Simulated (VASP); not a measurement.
A run of VASP 6.6.1:

Contents of INCAR:

```
PREC = Accurate ; ENCUT = 520
EDIFF = 1E-6 ; ISMEAR = 0
SIGMA = 0.05 ; LREAL = Auto
LASPH = T ; NELM = 120
ALGO = Normal ; ISIF = 2
LWAVE = F ; LCHARG = F
GGA = PE ; IVDW = 12
NBANDS = 128 ; GGA_COMPAT = F
NELMDL = -8 ; KPAR = 2
NCORE = 2
```

File KPOINTS:

```
regular mesh
0
Gamma
  4 2 1
```

The input POSCAR:

```
HC24
1.0
    7.3920000000      0.0000000000      0.0000000000
    0.0000000000     17.0710927594      0.0000000000
    0.0000000000      0.0000000000     22.0000000000
C H
48 2
Direct
    0.0000000000      0.0000000000      0.4704545455
    0.1802745154      0.0464018672      0.4705650163
    0.1727273689      0.1295941569      0.4471879354
    0.0083845281      0.1691788262      0.4416353880
    0.0068543331      0.2521202698      0.4329329087
    0.1727344891      0.2938633694      0.4296481318
    0.1728723874      0.3773942346      0.4251719099
    0.0068407155      0.4188685929      0.4237239644
    0.0068904344      0.5024363651      0.4221221640
    0.1734105202      0.5441359398      0.4220477962
    0.1734609138      0.6277132005      0.4233729635
    0.0074285391      0.6691916184      0.4247051705
    0.0075634608      0.7527343848      0.4290595469
    0.1734480303      0.7944722954      0.4323524089
    0.1719272882      0.8773936228      0.4411626449
    0.0075744201      0.9169496013      0.4467939719
    0.3434666756      0.0013711333      0.4493606615
    0.5065962570      0.0438944335      0.4445578136
    0.5062614842      0.1276744859      0.4425593009
    0.3380727494      0.1696695253      0.4400652564
    0.3391365695      0.2523540191      0.4320598576
    0.5067271641      0.2937499384      0.4291033827
    0.5067343458      0.3771802582      0.4249266879
    0.3398971020      0.4190152187      0.4235726590
    0.3400914838      0.5023290189      0.4220843293
    0.5070886153      0.5441489367      0.4219881842
    0.5071657272      0.6278048734      0.4232307726
    0.3405448418      0.6697097141      0.4247086001
    0.3407157522      0.7528500348      0.4290663204
    0.5077425067      0.7944586505      0.4317210304
    0.5085870833      0.8779629867      0.4383296157
    0.3415306516      0.9200870136      0.4435110284
    0.6736886657      0.0026642969      0.4444696365
    0.8368194809      0.0451637113      0.4494217042
    0.8387712591      0.1264814363      0.4438594303
    0.6717111852      0.1686276106      0.4388009237
    0.6725541036      0.2521446678      0.4323027626
    0.8395878388      0.2937468826      0.4296375450
    0.8397589311      0.3768746107      0.4251629699
    0.6731361509      0.4187749198      0.4235799620
    0.6732131971      0.5024215718      0.4220621266
    0.8402083037      0.5442434813      0.4220056157
    0.8404013309      0.6275664803      0.4232154993
    0.6735637959      0.6694063025      0.4244633074
    0.6735644791      0.7528498496      0.4285196684
    0.8411584520      0.7942424122      0.4314666544
    0.8422182423      0.8769090840      0.4395750699
    0.6740447763      0.9189004610      0.4421846965
   -0.0317523865     -0.0096841672      0.5191345563
    0.2119581309      0.0557542111      0.5192868919
```

Potentials or basis: VASP PAW PBE potentials, release 64 (C, H).

Launch:

```bash
$ cat potpaw_PBE.64/C/POTCAR potpaw_PBE.64/H/POTCAR > POTCAR
$ mpirun -np 4 vasp_std > vasp.out
```

Hardware: 4 MPI ranks on Oxide Virtual Turin-like Processor, with other jobs on the host.

**Question.** How long does it take, and how much memory?

**Answer.** Run time: 34 min on 4 MPI ranks on Oxide Virtual Turin-like Processor, with other jobs on the host, peak memory 1.6 GiB a rank. Counts: scf iterations 30, k points 6.
